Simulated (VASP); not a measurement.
# SnO2 (P6_3/mmc) in VASP: notebook, part 2 of 2

VASP 6.6.1. Earlier steps stand in the parts before.

## 3. Relaxation of cell and atoms, PBEsol

This run uses another cell than the first one, of 16.25 Å³/atom.

Input file INCAR:

```
SYSTEM = SnO2
  ALGO = Normal
  EDIFF = 1E-7
  EDIFFG = -0.01
  ENCUT = 600
  GGA = PS
  GGA_COMPAT = .FALSE.
  IBRION = 2
  ISIF = 3
  ISMEAR = 0
  LASPH = .TRUE.
  LCHARG = .FALSE.
  LREAL = .FALSE.
  LWAVE = .FALSE.
  NELM = 120
  NELMIN = 4
  NSW = 80
  PREC = Accurate
  SIGMA = 0.01
```

Input file KPOINTS:

```
k-points
0
G
  12 12 2
  0 0 0
```

Input file POSCAR:

```
SnO2
1.0
    3.2305760000      0.0000000000      0.0000000000
   -1.6152880000      2.7977610000      0.0000000000
    0.0000000000      0.0000000000     10.7905620000
Sn O
2 4
Direct
    0.0000000000      0.0000000000      0.5000000000
    0.0000000000      0.0000000000      0.0000000000
    0.6666666667      0.3333333333      0.4058620000
    0.6666666667      0.3333333333      0.0941380000
    0.3333333333      0.6666666667      0.5941380000
    0.3333333333      0.6666666667      0.9058620000
```

Potentials or basis: VASP PAW PBE potentials, release 64 (Sn_d, O).

Started as:

```sh
cat potpaw_PBE.64/Sn_d/POTCAR potpaw_PBE.64/O/POTCAR > POTCAR
mpirun -np 1 vasp_std > vasp.out
```

OUTCAR:

```text
SYSTEM = SnO2
   EDIFF = 1E-7
   EDIFFG = -0.01
   ENCUT = 600
   GGA = PS
   IBRION = 2
   ISIF = 3
   ISMEAR = 0
   LASPH = .TRUE.
   LREAL = .FALSE.
   NELM = 120
   NELMIN = 4
   NSW = 80
   PREC = Accurate

 ion  position               nearest neighbor table
   1  0.000  0.000  0.500-   3 2.12   5 2.12   3 2.12   5 2.12   3 2.12   5 2.12
   2  0.000  0.000  0.000-   4 2.12   6 2.12   4 2.12   6 2.12   4 2.12   6 2.12
   3  0.667  0.333  0.406-   1 2.12   1 2.12   1 2.12
   4  0.667  0.333  0.094-   2 2.12   2 2.12   2 2.12
   5  0.333  0.667  0.594-   1 2.12   1 2.12   1 2.12
   6  0.333  0.667  0.906-   2 2.12   2 2.12   2 2.12

  LATTYP: Found a hexagonal cell.
 ALAT       =     3.2305760000
 C/A-ratio  =     3.3401356291

  Lattice vectors:

 A1 = (   3.2305760000,   0.0000000000,   0.0000000000)
 A2 = (  -1.6152880000,   2.7977610000,   0.0000000000)
 A3 = (   0.0000000000,   0.0000000000,  10.7905620000)

Analysis of symmetry for initial positions (statically):
=====================================================================
 Subroutine PRICEL returns:
 Original cell was already a primitive cell.

 Routine SETGRP: Setting up the symmetry group for a
 hexagonal supercell.

 Subroutine GETGRP returns: Found 24 space group operations
 (whereof 12 operations were pure point group operations)
 out of a pool of 24 trial point group operations.

The static configuration has the point symmetry D_3d.
 The point group associated with its full space group is D_6h.

Analysis of symmetry for dynamics (positions and initial velocities):
=====================================================================
 Subroutine PRICEL returns:
 Original cell was already a primitive cell.

 Routine SETGRP: Setting up the symmetry group for a
 hexagonal supercell.

 Subroutine GETGRP returns: Found 24 space group operations
 (whereof 12 operations were pure point group operations)
 out of a pool of 24 trial point group operations.

The dynamic configuration has the point symmetry D_3d.
 The point group associated with its full space group is D_6h.

 Subroutine INISYM returns: Found 24 space group operations
 (whereof 12 operations are pure point group operations),
 and found     1 'primitive' translations

----------------------------------------------------------------------------------------

                                     Primitive cell

  volume of cell :      97.5292

  direct lattice vectors                    reciprocal lattice vectors
     3.230576000  0.000000000  0.000000000     0.309542323  0.178714336  0.000000000
    -1.615288000  2.797761000  0.000000000     0.000000000  0.357428672  0.000000000
     0.000000000  0.000000000 10.790562000     0.000000000  0.000000000  0.092673579

  length of vectors
     3.230576000  3.230576100 10.790562000     0.357428683  0.357428672  0.092673579

  position of ions in fractional coordinates (direct lattice)
     0.000000000  0.000000000  0.500000000
     0.000000000  0.000000000  0.000000000
     0.666666667  0.333333333  0.405862000
     0.666666667  0.333333333  0.094138000
[... 74 lines left out ...]
   PREC   = accura    normal or accurate (medium, high low for compatibility)
   ISTART =      0    job   : 0-new  1-cont  2-samecut
   ICHARG =      2    charge: 1-file 2-atom 10-const
   ISPIN  =      1    spin polarized calculation?
   LNONCOLLINEAR =      F non collinear calculations
   LSORBIT =      F    spin-orbit coupling
   LASPH  =      T    aspherical Exc in radial PAW
   ENCUT  =  600.0 eV  44.10 Ry    6.64 a.u.   6.45  6.45 21.55*2*pi/ulx,y,z
   NELM   =    120;   NELMIN=  4; NELMDL= -5     # of ELM steps
   EDIFF  = 0.1E-06   stopping-criterion for ELM
   LREAL  =      F    real-space projection
   EDIFFG = -.1E-01   stopping-criterion for IOM
   NSW    =     80    number of steps for IOM
   IBRION =      2    ionic relax: 0-MD 1-quasi-New 2-CG
   NFREE  =      1    steps in history (QN), initial steepest desc. (CG)
   ISIF   =      3    stress and relaxation
   ISYM   =      2    0-nonsym 1-usesym 2-fastsym
   POTIM  = 0.5000    time-step for ionic-motion
   TEBEG  =    0.0;   TEEND  =   0.0 temperature during run
   PSTRESS=    0.0 pullay stress
   NELECT =      52.0000    total number of electrons
   NUPDOWN=      -1.0000    fix difference up-down
   EMIN   =  10.00;   EMAX   =-10.00  energy-range for DOS
   EFERMI =   0.00;   METHOD = LEGACY
   ISMEAR =     0;   SIGMA  =   0.01  broadening in eV -4-tet -1-fermi 0-gaus
   EFERMI_NEDOS =   21; number of points for ismear=-14 and -15
   IALGO  =     38    algorithm
   IMIX   =      4    mixing-type and parameters
     AMIX     =   0.40;   BMIX     =  1.00
     AMIX_MAG =   1.60;   BMIX_MAG =  1.00
  volume/ion in A,a.u.               =      16.25       109.69
  Fermi-wavevector in a.u.,A,eV,Ry     =   1.327489  2.508591 23.976569  1.762228
  Thomas-Fermi vector in A             =   2.456798
   LORBIT       =      0    0 simple, 1 ext, 2 COOP (PROOUT), +10 PAW based schemes
   GGA     = PS    functional components
   LHFCALC =     F    Hartree Fock is set to
   AEXX    =    0.0000 exact exchange contribution
   IVDW    =     0    specifies the selected vdW correction
   LEPSILON=     F    determine dielectric tensor
   LRPA    =     F    only Hartree local field effects (RPA)
 conjugate gradient relaxation of ions
 non-spin polarized calculation
 Gauss-broadening in eV      SIGMA  =   0.01
  energy-cutoff  :      600.00
  volume of cell :       97.53
 maximum number of plane-waves:      3290
 NGX is ok and might be reduce to    28

--------------------------------------- Ionic step        1  -------------------------------------------

 number of electron      52.0000003 magnetization

 Free energy of the ion-electron system (eV)
  ---------------------------------------------------
  ext. energy  EPLUGINS =         0.00000000
  ---------------------------------------------------
  free energy    TOTEN  =       -38.52160426 eV

  energy without entropy =      -38.52160426  energy(sigma->0) =      -38.52160426

------------------------ aborting loop because EDIFF is reached ----------------------------------------

  FORCE on cell =-STRESS in cart. coord.  units (eV):
  Direction    XX          YY          ZZ          XY          YZ          ZX
  --------------------------------------------------------------------------------------
  -------------------------------------------------------------------------------------
  Total       -2.9918218     -2.9918220     -1.1610244      0.0000000      0.0000000      0.0000000
  in kB      -49.1486582    -49.1486623    -19.0729242      0.0000000      0.0000000      0.0000000
  external PRESSURE =     -39.1234149 kB  Pullay stress =       0.0000000 kB
[... 101 lines left out ...]
  FREE ENERGIE OF THE ION-ELECTRON SYSTEM (eV)
  ---------------------------------------------------
  free  energy   TOTEN  =       -38.5601050700 eV

  energy  without entropy=      -38.5601050700  energy(sigma->0) =      -38.56010507

[... ionic steps 4 to 17 ...]

--------------------------------------- Ionic step       18  -------------------------------------------

 number of electron      52.0000004 magnetization

------------------------ aborting loop because EDIFF is reached ----------------------------------------
[... 75 lines left out ...]
--------------------------------------- Ionic step       20  -------------------------------------------

 number of electron      52.0000007 magnetization

 Free energy of the ion-electron system (eV)
  ---------------------------------------------------
  ext. energy  EPLUGINS =         0.00000000
  ---------------------------------------------------
  free energy    TOTEN  =       -38.56420517 eV

  energy without entropy =      -38.56420517  energy(sigma->0) =      -38.56420517

 E-fermi :   1.7665     XC(G=0):  -9.1640

 val. band max:        1.7214007293   @ k =   0.2500   0.2500   0.0000
 cond. band min:       4.0963883812   @ k =   0.0000   0.0000   0.0000
 fundamental gap:      2.3749876519
 Fermi energy:         1.7664815962

 k-point     1 :       0.0000    0.0000    0.0000
  band No.  band energies     occupation
      1     -18.1682      2.00000
      2     -18.1676      2.00000
      3     -17.8968      2.00000
      4     -17.8968      2.00000
      5     -17.8968      2.00000
      6     -17.8968      2.00000
[... 805 lines left out ...]
     30       8.9433      0.00000
     31      11.3532      0.00000

 [... further k-points ...]

------------------------ aborting loop because EDIFF is reached ----------------------------------------

  FORCE on cell =-STRESS in cart. coord.  units (eV):
  Direction    XX          YY          ZZ          XY          YZ          ZX
  --------------------------------------------------------------------------------------
  -------------------------------------------------------------------------------------
  Total        0.0130358      0.0130358      0.0211248     -0.0000000      0.0000000      0.0000000
  in kB        0.2109913      0.2109913      0.3419170     -0.0000000      0.0000000      0.0000000
  external PRESSURE =       0.2546332 kB  Pullay stress =       0.0000000 kB
[... 21 lines left out ...]
  FREE ENERGIE OF THE ION-ELECTRON SYSTEM (eV)
  ---------------------------------------------------
  free  energy   TOTEN  =       -38.5642051728 eV

  energy  without entropy=      -38.5642051728  energy(sigma->0) =      -38.56420517

 reached required accuracy - stopping structural energy minimisation
```

Run time: 27 min. Hardware: 1 thread of Oxide Virtual Turin-like, shared host; peak memory 0.3 GiB.

What came out:

| Property | Result |
| --- | --- |
| Free energy | -38.5642 eV |
| Relaxed volume | 16.50 Å³/atom |
| Relaxed cell | a = 3.195 Å, b = 3.195 Å, c = 11.195 Å, α = 90.00°, β = 90.00°, γ = 120.00° |
| Space group after relaxing (to 0.1 Å) | P6_3/mmc (No. 194) |
| Energy gained by relaxing | 7.1 meV/atom |
| Ionic steps | 20 |
| Pressure after relaxing | 0.0 GPa |
| Band gap on the k mesh | 2.38 eV (least direct gap 2.86 eV) |

Forces on the atoms (eV/Å):
```
Sn   0.000  0.000  0.000
Sn   0.000  0.000  0.000
O    0.000  0.000  0.003
O    0.000  0.000 -0.003
O    0.000  0.000 -0.003
O    0.000  0.000  0.003
```

The path:
```
step  energy change (eV)  largest force (eV/Å)  pressure (GPa)  volume (Å³)
   1              0.0000                0.3363           -3.91        97.53
   2              0.0374                0.5452            6.41        92.03
   3             -0.0385                0.0071            0.03        95.17
   4             -0.0385                0.0145            0.11        95.13
   5             -0.0389                0.0036            0.12        95.19
   6             -0.0391                0.0266            0.12        95.27
   7             -0.0393                0.0363           -0.01        95.48
   8             -0.0395                0.0610           -0.36        96.00
   9             -0.0395                0.0604           -0.37        96.02
  10             -0.0396                0.0589           -0.36        96.09
  11             -0.0398                0.0557           -0.36        96.24
  12             -0.0402                0.0493           -0.36        96.52
  13             -0.0409                0.0358           -0.36        97.08
  14             -0.0417                0.0075           -0.32        98.21
  15             -0.0411                0.0541           -0.21       100.48
  16             -0.0418                0.0153           -0.27        98.92
  17             -0.0423                0.0351            0.10        98.83
  18             -0.0423                0.0381            0.16        98.82
  19             -0.0425                0.0135            0.07        98.92
  20             -0.0426                0.0029            0.03        98.99
```

Final structure:
```
Sn O
1.0
     3.19531    0.00000    0.00000
    -1.59765    2.76722    0.00000
     0.00000    0.00000   11.19506
Sn O
2 4
Cartesian
  0.0000 0.0000 5.5975
  0.0000 0.0000 0.0000
  1.5977 0.9224 4.5899
  1.5977 0.9224 1.0076
  0.0000 1.8448 6.6052
  0.0000 1.8448 10.1874
```

Caveat: the PAW data sets were made with another functional, which shifts forces and pressure a little; spin-orbit coupling is left out, which moves the levels of the heavy elements.
